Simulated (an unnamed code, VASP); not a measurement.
Bi: VASP beside the unnamed code

INCAR

```
SYSTEM = Bi
PREC = Accurate
ENCUT = 600
EDIFF = 1E-6
ISMEAR = -1
SIGMA = 0.15
LREAL = .FALSE.
LASPH = .TRUE.
NELM = 80
ALGO = Fast
ISIF = 3
LWAVE = .FALSE.
LCHARG = .FALSE.
GGA = PE
IVDW = 12
IBRION = 2
NSW = 80
EDIFFG = -0.001
```

The input KPOINTS:

```
regular mesh
0
G
  12 12 12
  0 0 0
```

File POSCAR:

```
Bi
1.0
    2.2668040665      1.3087399380      3.8852629479
   -2.2668040665      1.3087399380      3.8852629479
    0.0000000000     -2.6174798760      3.8852629479
Bi
2
Direct
    0.2370949714      0.2370949714      0.2370949714
    0.7629050286      0.7629050286      0.7629050286
```

Input for the unnamed code:

```yaml
crystal:
  lattice:
    - [2.2668040665, 1.308739938, 3.8852629479]
    - [-2.2668040665, 1.308739938, 3.8852629479]
    - [0.0, -2.617479876, 3.8852629479]
  atoms:
    - { symbol: Bi, position: [0.2370949714, 0.2370949714, 0.2370949714] }
    - { symbol: Bi, position: [0.7629050286, 0.7629050286, 0.7629050286] }
basis:
  ecutwfc: 600.0
kpoints:
  mp_grid: { grid: [12, 12, 12] }
hamiltonian:
  xc: pbe
  dispersion: d3bj
  pseudopotentials: { kind: paw }
scf:
  occupations: { method: fermi_dirac, width: 0.15 }
output:
  forces: true
  stress: true
  eigenvalues: true
relax:
  adjacent_minimum: "off"
  f_tol: 0.001
  max_steps: 60
  cell: { stress_tol: 0.01 }
```

Alike in both runs: task relaxation of cell and atoms; functional PBE; dispersion D3(BJ); k mesh 12 × 12 × 12; occupations fermi-dirac, width 0.15 eV; no spin polarisation.

|  | VASP | unnamed code |
| --- | --- | --- |
| version | VASP 6.6.1 | unnamed code |
| potentials or method | VASP PAW PBE potentials, release 64 (Bi_d) | scalar-relativistic, plane waves, PAW |
| plane-wave cutoff (eV) | 600 | 600 |
| valence electrons in the cell | 30 | 30 |

The unnamed code gave:

| Property | Result |
| --- | --- |
| gap on the k mesh at the Fermi level, each at its own relaxed structure (eV) | none |
| relaxed volume (Å³/atom) | 34.49 |
| relaxed length of the cell vector where the two differ most in proportion (Å) | 4.676 |

Question: What did VASP give for the same quantities?

Answer: gap on the k mesh at the Fermi level, each at its own relaxed structure (eV): none; relaxed volume (Å³/atom): 34.48; relaxed length of the cell vector where the two differ most in proportion (Å): 4.676.

A gap of «none» marks a metal or a gap that the smearing closes.

Neither program's run includes spin-orbit coupling.

Cost of the runs:

- unnamed code: 66 s of wall time on 2 threads of a virtual AMD Turin (Zen 5), started by `dft run input.yaml --threads 2 --pin off --max-ram 5120MiB --backend cpu --events-out ev --progress --plain --runs-dir out`.

Each run was timed once on a shared host, so it is rough. The unnamed code's time covers its whole relaxation, of 6 steps. The unnamed code was a development build. These times show the scale of the cost.
